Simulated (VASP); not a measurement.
# La2CdNiO5 (Immm) in VASP: notebook

The runs below take La2CdNiO5 through single point, with PBE, PBE+U.

Program: VASP 6.6.1. These are calculated values, not measurements. Logs are shortened: lines on timing, memory, paths and dates and some standing lists are left out, and cuts for length are marked.

## 1. The cell of the first run

Symmetry: Immm, No. 71, orthorhombic system. Conventional cell: a = 3.757 Å, b = 5.820 Å, c = 11.429 Å, α = 90.00°, β = 90.00°, γ = 90.00°. Within 3.9 Å of Cd (site symmetry mmm) lie 10 O at 2.91 Å and 4 Ni at 3.46 Å and 8 La at 3.72 to 3.89 Å and 2 Cd at 3.76 Å. Within 3.0 Å of La (site symmetry mm2) lie 7 O at 2.30 to 2.45 Å and 2 Ni at 2.98 Å. Within 2.5 Å of Ni (site symmetry mmm) lie 6 O at 1.88 to 2.17 Å. Within 3.1 Å of O (site symmetry m) lie 1 Ni at 2.17 Å and 3 La at 2.30 to 2.45 Å and 6 O at 2.84 to 3.07 Å and 2 Cd at 2.91 Å. Within 2.5 Å of O (site symmetry mmm) lie 2 Ni at 1.88 Å and 2 La at 2.31 Å.

## 2. Single point, PBE

Input file INCAR:

```
PREC = Accurate ; ENCUT = 520
EDIFF = 1E-6 ; ISMEAR = -1
SIGMA = 0.064 ; LREAL = False
LASPH = True ; NELM = 80
ALGO = Normal ; ISIF = 2
LWAVE = False ; LCHARG = False
GGA = PE ; NBANDS = 47
```

Input file KPOINTS:

```
Automatic mesh
0
Gamma
  5 5 5
```

Input file POSCAR:

```
La2CdNiO5
1.0
    0.0000000000      5.8202150000      0.0000000000
    3.7568450000      0.0000000000      0.0000000000
    1.8784220000      2.9101070000     -5.7147410000
Cd La Ni O
1 2 1 5
Direct
    0.0000000000      0.0000000000      0.0000000000
    0.7023000000      0.2023000000      0.5954000000
    0.2977000000      0.7977000000      0.4046000000
    0.5000000000      0.5000000000      0.0000000000
    0.1120000000      0.3560000000      0.2880000000
    0.6000000000      0.3560000000      0.2880000000
    0.8880000000      0.6440000000      0.7120000000
    0.4000000000      0.6440000000      0.7120000000
    0.5000000000      0.0000000000      0.0000000000
```

Potentials or basis: VASP PAW PBE potentials, release 64 (Cd, La, Ni, O).

Started as:

```sh
cat potpaw_PBE.64/Cd/POTCAR potpaw_PBE.64/La/POTCAR potpaw_PBE.64/Ni/POTCAR potpaw_PBE.64/O/POTCAR > POTCAR
mpirun -np 1 vasp_std > vasp.out
```

OUTCAR:

```text
PREC = Accurate
   ENCUT = 520
   EDIFF = 1E-6
   ISMEAR = -1
   LREAL = False
   LASPH = True
   NELM = 80
   ISIF = 2
   GGA = PE

 ion  position               nearest neighbor table
   1  0.000  0.000  0.000-   2 3.72   3 3.72   2 3.72   3 3.72
   2  0.702  0.202  0.595-   6 2.30   5 2.30   9 2.31   7 2.45   8 2.45   7 2.45   8 2.45   4 2.98
                             4 2.98   3 3.63   3 3.63   3 3.63   3 3.63   1 3.72   1 3.72
   3  0.298  0.798  0.405-   8 2.30   7 2.30   9 2.31   5 2.45   6 2.45   5 2.45   6 2.45   4 2.98
                             4 2.98   2 3.63   2 3.63   2 3.63   2 3.63   1 3.72   1 3.72
   4  0.500  0.500  0.000-   9 1.88   9 1.88   6 2.17   8 2.17   7 2.17   5 2.17   2 2.98   3 2.98
                             3 2.98   2 2.98
   5  0.112  0.356  0.288-   4 2.17   2 2.30   3 2.45   3 2.45
   6  0.600  0.356  0.288-   4 2.17   2 2.30   3 2.45   3 2.45
   7  0.888  0.644  0.712-   4 2.17   3 2.30   2 2.45   2 2.45
   8  0.400  0.644  0.712-   4 2.17   3 2.30   2 2.45   2 2.45
   9  0.500  0.000  0.000-   4 1.88   4 1.88   2 2.31   3 2.31

  LATTYP: Found a body centered orthorhombic cell.
 ALAT       =     3.7568450000
 B/A-ratio  =     1.5492294731
 C/A-ratio  =     3.0423086393

  Lattice vectors:

 A1 = (  -1.8784220000,   2.9101080000,   5.7147410000)
 A2 = (   1.8784230000,  -2.9101070000,   5.7147410000)
 A3 = (   1.8784220000,   2.9101070000,  -5.7147410000)

Analysis of symmetry for initial positions (statically):
=====================================================================
 Subroutine PRICEL returns:
 Original cell was already a primitive cell.

 Routine SETGRP: Setting up the symmetry group for a
 body centered orthorhombic supercell.

 Subroutine GETGRP returns: Found  8 space group operations
 (whereof  8 operations were pure point group operations)
 out of a pool of  8 trial point group operations.

The static configuration has the point symmetry D_2h.

Analysis of symmetry for dynamics (positions and initial velocities):
=====================================================================
 Subroutine PRICEL returns:
 Original cell was already a primitive cell.

 Routine SETGRP: Setting up the symmetry group for a
 body centered orthorhombic supercell.

 Subroutine GETGRP returns: Found  8 space group operations
 (whereof  8 operations were pure point group operations)
 out of a pool of  8 trial point group operations.

The dynamic configuration has the point symmetry D_2h.

 Subroutine INISYM returns: Found  8 space group operations
 (whereof  8 operations are pure point group operations),
 and found     1 'primitive' translations

----------------------------------------------------------------------------------------

                                     Primitive cell

  volume of cell :     124.9565

  direct lattice vectors                    reciprocal lattice vectors
     0.000000000  5.820215000  0.000000000     0.000000000  0.171814959  0.087493014
     3.756845000  0.000000000  0.000000000     0.266180798  0.000000000  0.087493006
     1.878422000  2.910107000 -5.714741000     0.000000000  0.000000000 -0.174986058

  length of vectors
     5.820215000  3.756845000  6.682473843     0.192809252  0.280191440  0.174986058

  position of ions in fractional coordinates (direct lattice)
     0.000000000  0.000000000  0.000000000
     0.702300000  0.202300000  0.595400000
     0.297700000  0.797700000  0.404600000
     0.500000000  0.500000000  0.000000000
     0.112000000  0.356000000  0.288000000
     0.600000000  0.356000000  0.288000000
     0.888000000  0.644000000  0.712000000
     0.400000000  0.644000000  0.712000000
     0.500000000  0.000000000  0.000000000

  ion indices of the primitive-cell ions
   primitive index   ion index
                 1           1
                 2           2
                 3           3
                 4           4
                 5           5
                 6           6
                 7           7
                 8           8
                 9           9

----------------------------------------------------------------------------------------

 KPOINTS: Automatic mesh

Automatic generation of k-mesh.
 Grid dimensions read from file:
 generate k-points for:    5    5    5

 Generating k-lattice:

  Cartesian coordinates                     Fractional coordinates (reciprocal lattice)
     0.000000000  0.034362992  0.017498603     0.200000000  0.000000000  0.000000000
     0.053236160  0.000000000  0.017498601     0.000000000  0.200000000  0.000000000
     0.000000000  0.000000000 -0.034997212     0.000000000  0.000000000  0.200000000

  Length of vectors
     0.038561850  0.056038288  0.034997212

  Shift w.r.t. Gamma in fractional coordinates (k-lattice)
     0.000000000  0.000000000  0.000000000

 Subroutine IBZKPT returns following result:
 ===========================================

 Found     27 irreducible k-points:

 Following reciprocal coordinates:
            Coordinates               Weight
  0.000000  0.000000  0.000000      1.000000
  0.200000  0.000000 -0.000000      4.000000
  0.400000  0.000000 -0.000000      4.000000
  0.000000  0.200000 -0.000000      4.000000
  0.200000  0.200000 -0.000000      8.000000
  0.400000  0.200000  0.000000      8.000000
[... 16 lines left out ...]
 -0.400000 -0.200000  0.200000      4.000000
 -0.200000 -0.200000  0.200000      8.000000
 [... further k-points ...]
   k-points           NKPTS =     27   k-points in BZ     NKDIM =     27   number of bands    NBANDS=     47
   number of dos      NEDOS =    301   number of ions     NIONS =      9
   total plane-waves  NPLWV =  67200
   dimension x,y,z NGX =    48 NGY =   28 NGZ =   50
   dimension x,y,z NGXF=    96 NGYF=   56 NGZF=  100
   ions per type =               1   2   1   5
   NGX,Y,Z   is equivalent  to a cutoff of  13.71, 12.39, 12.44 a.u.
   NGXF,Y,Z  is equivalent  to a cutoff of  27.42, 24.78, 24.88 a.u.
 SYSTEM =  unknown system
   PREC   = accura    normal or accurate (medium, high low for compatibility)
   ISTART =      0    job   : 0-new  1-cont  2-samecut
   ICHARG =      2    charge: 1-file 2-atom 10-const
   ISPIN  =      1    spin polarized calculation?
   LNONCOLLINEAR =      F non collinear calculations
   LSORBIT =      F    spin-orbit coupling
   LASPH  =      T    aspherical Exc in radial PAW
   ENCUT  =  520.0 eV  38.22 Ry    6.18 a.u.  10.82  6.99 12.42*2*pi/ulx,y,z
   NELM   =     80;   NELMIN=  2; NELMDL= -5     # of ELM steps
   EDIFF  = 0.1E-05   stopping-criterion for ELM
   LREAL  =      F    real-space projection
[... 7 lines left out ...]
   TEBEG  =    0.0;   TEEND  =   0.0 temperature during run
   PSTRESS=    0.0 pullay stress
   NELECT =      74.0000    total number of electrons
   NUPDOWN=      -1.0000    fix difference up-down
   EMIN   =  10.00;   EMAX   =-10.00  energy-range for DOS
   EFERMI =   0.00;   METHOD = LEGACY
   ISMEAR =    -1;   SIGMA  =   0.06  broadening in eV -4-tet -1-fermi 0-gaus
   EFERMI_NEDOS =   21; number of points for ismear=-14 and -15
   IALGO  =     38    algorithm
   IMIX   =      4    mixing-type and parameters
     AMIX     =   0.40;   BMIX     =  1.00
     AMIX_MAG =   1.60;   BMIX_MAG =  1.00
  volume/ion in A,a.u.               =      13.88        93.69
  Fermi-wavevector in a.u.,A,eV,Ry     =   1.374778  2.597953 25.715195  1.890013
  Thomas-Fermi vector in A             =   2.500173
   LORBIT       =      0    0 simple, 1 ext, 2 COOP (PROOUT), +10 PAW based schemes
   GGA     = PE    functional components
   LHFCALC =     F    Hartree Fock is set to
   AEXX    =    0.0000 exact exchange contribution
   IVDW    =     0    specifies the selected vdW correction
   LEPSILON=     F    determine dielectric tensor
   LRPA    =     F    only Hartree local field effects (RPA)
 non-spin polarized calculation
  energy-cutoff  :      520.00
  volume of cell :      124.96
 maximum number of plane-waves:      3381
 NGX is ok and might be reduce to    48
   NGX = 21   NGY = 13   NGZ = 25

 number of electron      74.0000017 magnetization

 Free energy of the ion-electron system (eV)
  ---------------------------------------------------
  ext. energy  EPLUGINS =         0.00000000
  ---------------------------------------------------
  free energy    TOTEN  =       -58.34805510 eV

  energy without entropy =      -58.24909398  energy(sigma->0) =      -58.29857454

 E-fermi :   6.7832     XC(G=0): -11.0970

 val. band max:        6.7768313039   @ k =   0.4000   0.0000   0.2000
 cond. band min:       6.7839254533   @ k =   0.0000   0.0000   0.4000
 fundamental gap:      0.0070941494
 Fermi energy:         6.7831760769

 k-point     1 :       0.0000    0.0000    0.0000
  band No.  band energies     occupation
      1     -24.1853      2.00000
      2     -23.8439      2.00000
      3     -12.7177      2.00000
      4     -12.3685      2.00000
      5     -11.9704      2.00000
      6     -10.9811      2.00000
[... 39 lines left out ...]
     46      11.2786      0.00000
     47      11.2989      0.00000

 k-point     2 :       0.2000    0.0000   -0.0000
  band No.  band energies     occupation
      1     -24.1544      2.00000
      2     -23.8780      2.00000
      3     -12.7908      2.00000
      4     -12.2725      2.00000
      5     -11.8088      2.00000
      6     -11.1854      2.00000
[... 39 lines left out ...]
     46      11.2593      0.00000
     47      11.3657      0.00000

 k-point     3 :       0.4000    0.0000   -0.0000
  band No.  band energies     occupation
      1     -24.0723      2.00000
      2     -23.9652      2.00000
      3     -12.8831      2.00000
      4     -12.0030      2.00000
      5     -11.6448      2.00000
      6     -11.3926      2.00000
[... 1039 lines left out ...]
     46      11.2271      0.00000
     47      11.2415      0.00000

 k-point    24 :      -0.2000   -0.2000    0.2000
  band No.  band energies     occupation
      1     -24.0769      2.00000
      2     -23.8799      2.00000
      3     -12.9475      2.00000
      4     -12.1156      2.00000
      5     -11.5706      2.00000
      6     -11.4001      2.00000
[... 39 lines left out ...]
     46      11.2122      0.00000
     47      11.2700      0.00000

 [... further k-points ...]

------------------------ aborting loop because EDIFF is reached ----------------------------------------

  FORCE on cell =-STRESS in cart. coord.  units (eV):
  Direction    XX          YY          ZZ          XY          YZ          ZX
  --------------------------------------------------------------------------------------
  -------------------------------------------------------------------------------------
  Total        8.2604626      8.6472234      8.8988573      0.0000000      0.0000008      0.0000008
  in kB      105.9146641    110.8736657    114.1000847      0.0000000      0.0000100      0.0000100
  external PRESSURE =     110.2961382 kB  Pullay stress =       0.0000000 kB

 VOLUME and BASIS-vectors are now :
 -----------------------------------------------------------------------------
  energy-cutoff  :      520.00
  volume of cell :      124.96
      direct lattice vectors                 reciprocal lattice vectors
     0.000000000  5.820215000  0.000000000     0.000000000  0.171814959  0.087493014
     3.756845000  0.000000000  0.000000000     0.266180798  0.000000000  0.087493006
     1.878422000  2.910107000 -5.714741000     0.000000000  0.000000000 -0.174986058

 POSITION                                       TOTAL-FORCE (eV/Angst)
 -----------------------------------------------------------------------------------
      0.00000      0.00000      0.00000         0.000000      0.000000      0.000000
      1.87842      5.82021     -3.40256         0.000000      0.000000      0.363359
      3.75684      2.91011     -2.31218        -0.000000     -0.000000     -0.363359
      1.87842      2.91011      0.00000         0.000000      0.000000      0.000000
      1.87842      1.48997     -1.64585         0.000000      0.254810      1.105682
      1.87842      4.33024     -1.64585         0.000000     -0.254810      1.105682
      3.75684      7.24035     -4.06890        -0.000000     -0.254810     -1.105682
      3.75684      4.40008     -4.06890        -0.000000      0.254810     -1.105682
      0.00000      2.91011      0.00000         0.000000      0.000000      0.000000
 -----------------------------------------------------------------------------------
    total drift:                                0.000000      0.000000     -0.000000

  FREE ENERGIE OF THE ION-ELECTRON SYSTEM (eV)
  ---------------------------------------------------
  free  energy   TOTEN  =       -58.3480550988 eV

  energy  without entropy=      -58.2490939840  energy(sigma->0) =      -58.29857454
```

Run time: 4.9 min. Hardware: 1 thread of Intel Xeon Platinum 8488C (Sapphire Rapids), shared host; peak memory 0.36 GiB.

Results:

```
Free energy            : -58.3481 eV
Pressure               : 11.0 GPa
Largest force          : 1.135 eV/Å
Band gap on the k mesh : zero (bands 37 and 38 overlap by 1.00 eV)
```

Forces in eV/Å, atoms in the order of the input:
```
Cd   0.000  0.000  0.000
La   0.000  0.000  0.363
La   0.000  0.000 -0.363
Ni   0.000  0.000  0.000
O    0.000  0.255  1.106
O    0.000 -0.255  1.106
O    0.000 -0.255 -1.106
O    0.000  0.255 -1.106
O    0.000  0.000  0.000
```

Levels at points of the mesh, in eV from the Fermi level:
| k point | band 33 | band 34 | band 35 | band 36 | band 37 | band 38 | band 39 | band 40 | band 41 | band 42 |
| --- | --- | --- | --- | --- | --- | --- | --- | --- | --- | --- |
| (0.00, 0.00, 0.00) | -1.96 | -1.75 | -1.71 | -1.41 | -1.05 | -0.87 | -0.31 | 2.68 | 4.01 | 4.23 |

Caveat: the cell stands under pressure; spin-orbit coupling is left out, which moves the levels of the heavy elements; the run has no spin polarisation; semilocal functionals often make such compounds metallic where correlation or magnetic order opens a gap, which also shifts bond lengths; forces of over 1 eV/Å act on the atoms, so gaps and moduli don't describe the material at rest. With open d or f shells a metallic result of PBE can be an artefact of self-interaction; +U or a hybrid may open a gap.

## 3. Single point, PBE

Input file INCAR:

```
SYSTEM = La2CdNiO5
ALGO = Normal
EDIFF = 1E-6
ENCUT = 520
GGA = PE
ISIF = 2
ISMEAR = -1
LASPH = .TRUE.
LCHARG = .FALSE.
LREAL = .FALSE.
LWAVE = .FALSE.
NBANDS = 47
NELM = 80
PREC = Accurate
SIGMA = 0.064
```

Input file KPOINTS:

```
k-points
0
G
  5 5 5
  0 0 0
```

POSCAR is that of step 2.

Potentials or basis: VASP PAW PBE potentials, release 64 (Cd, La, Ni, O).

Started as:

```sh
cat potpaw_PBE.64/Cd/POTCAR potpaw_PBE.64/La/POTCAR potpaw_PBE.64/Ni/POTCAR potpaw_PBE.64/O/POTCAR > POTCAR
mpirun -np 1 vasp_std > vasp.out
```

Wall time 5.8 min (1 thread of Intel Xeon Platinum 8488C (Sapphire Rapids), shared host); peak memory 0.36 GiB.

It converged, with:

| Quantity | Value |
| --- | --- |
| Free energy | -58.3481 eV |
| Pressure | 11.0 GPa |
| Largest force | 1.135 eV/Å |
| Band gap on the k mesh | zero (bands 37 and 38 overlap by 1.00 eV) |

Forces in eV/Å, atoms in the order of the input:
```
Cd   0.000  0.000  0.000
La   0.000  0.000  0.363
La   0.000  0.000 -0.363
Ni   0.000  0.000  0.000
O    0.000  0.255  1.106
O    0.000 -0.255  1.106
O    0.000 -0.255 -1.106
O    0.000  0.255 -1.106
O    0.000  0.000  0.000
```

Stress tensor (GPa, compression positive):
```
10.59  0.00  0.00
 0.00 11.09  0.00
 0.00  0.00 11.41
```

Levels at points of the mesh, in eV from the Fermi level:
```csv
k point,band 34,band 35,band 36,band 37,band 38,band 39,band 40,band 41
"(0.00, 0.00, 0.00)",-1.75,-1.71,-1.41,-1.05,-0.87,-0.31,2.68,4.01
```

Caveat: the cell stands under pressure; spin-orbit coupling is left out, which moves the levels of the heavy elements; the run has no spin polarisation; semilocal functionals often make such compounds metallic where correlation or magnetic order opens a gap, which also shifts bond lengths; forces of over 1 eV/Å act on the atoms, so gaps and moduli don't describe the material at rest.

## 4. Single point, PBE+U

Input file INCAR:

```
SYSTEM = La2CdNiO5
PREC     = Accurate       ! precision mode
ENCUT    = 520            ! plane-wave cutoff, eV
EDIFF    = 1E-7           ! SCF threshold, eV
ISMEAR   = -1             ! smearing method
SIGMA    = 0.064          ! smearing width, eV
LREAL    = .FALSE.        ! projectors in reciprocal space
LASPH    = .TRUE.         ! aspherical terms in the spheres
NELM     = 150            ! most SCF steps
ALGO     = Normal         ! electronic algorithm
ISIF     = 2              ! what is computed and relaxed
LWAVE    = .FALSE.        ! write WAVECAR
LCHARG   = .FALSE.        ! write CHGCAR
LMAXMIX  = 6              ! l up to which the mixer works
LDAU     = .TRUE.         ! DFT+U
LDAUTYPE = 2            
LDAUL    = -1 3 -1 -1     ! shell
LDAUU    = 0 4 0 0        ! U, eV
LDAUJ    = 0 0 0 0      
LDAUPRINT= 1            
GGA      = PE             ! functional
NBANDS   = 47             ! bands
```

Input file KPOINTS:

```
regular mesh
0
G
  5 5 5
  0 0 0
```

POSCAR is that of step 3.

Started as:

```sh
cat potpaw_PBE.64/Cd/POTCAR potpaw_PBE.64/La/POTCAR potpaw_PBE.64/Ni/POTCAR potpaw_PBE.64/O/POTCAR > POTCAR
mpirun -np 1 vasp_std > vasp.out
```

Run time: 6.1 min. Hardware: 1 thread of Intel Xeon Platinum 8488C (Sapphire Rapids), shared host; peak memory 0.36 GiB.

The run converged. Its results:

```yaml
Free_energy: -57.2696 eV
Pressure: 14.0 GPa
Largest_force: 1.388 eV/Å
Band_gap_on_the_k_mesh: zero (bands 37 and 38 overlap by 1.01 eV)
```

Forces on the atoms (eV/Å):
```
Cd   0.000  0.000  0.000
La   0.000  0.000  0.441
La   0.000  0.000 -0.441
Ni   0.000  0.000  0.000
O    0.000  0.283  1.359
O    0.000 -0.283  1.359
O    0.000 -0.283 -1.359
O    0.000  0.283 -1.359
O    0.000  0.000  0.000
```

Stress tensor (GPa, compression positive):
```
12.93  0.00  0.00
 0.00 13.72  0.00
 0.00  0.00 15.36
```

Levels at points of the mesh, in eV from the Fermi level:
| k point | band 33 | band 34 | band 35 | band 36 | band 37 | band 38 | band 39 | band 40 | band 41 | band 42 |
| --- | --- | --- | --- | --- | --- | --- | --- | --- | --- | --- |
| (0.00, 0.00, 0.00) | -1.93 | -1.75 | -1.70 | -1.41 | -1.09 | -0.88 | -0.32 | 2.71 | 4.82 | 4.91 |

Eigenvalues of the final occupation matrices:
| site | spin | trace | eigenvalues |
| --- | --- | --- | --- |
| site 2 f | 1 | 0.12 | 0.01 0.01 0.01 0.01 0.02 0.02 0.03 |
| site 2 f | 2 | 0.12 | 0.01 0.01 0.01 0.01 0.02 0.02 0.03 |
| site 3 f | 1 | 0.12 | 0.01 0.01 0.01 0.01 0.02 0.02 0.03 |
| site 3 f | 2 | 0.12 | 0.01 0.01 0.01 0.01 0.02 0.02 0.03 |

Caveat: the cell stands under pressure; spin-orbit coupling is left out, which moves the levels of the heavy elements; the run has no spin polarisation; U without spin polarisation on a metal has little footing; forces of over 1 eV/Å act on the atoms, so gaps and moduli don't describe the material at rest. Spin polarisation is off, so any magnetic state and its effect on volume and gap are missing.
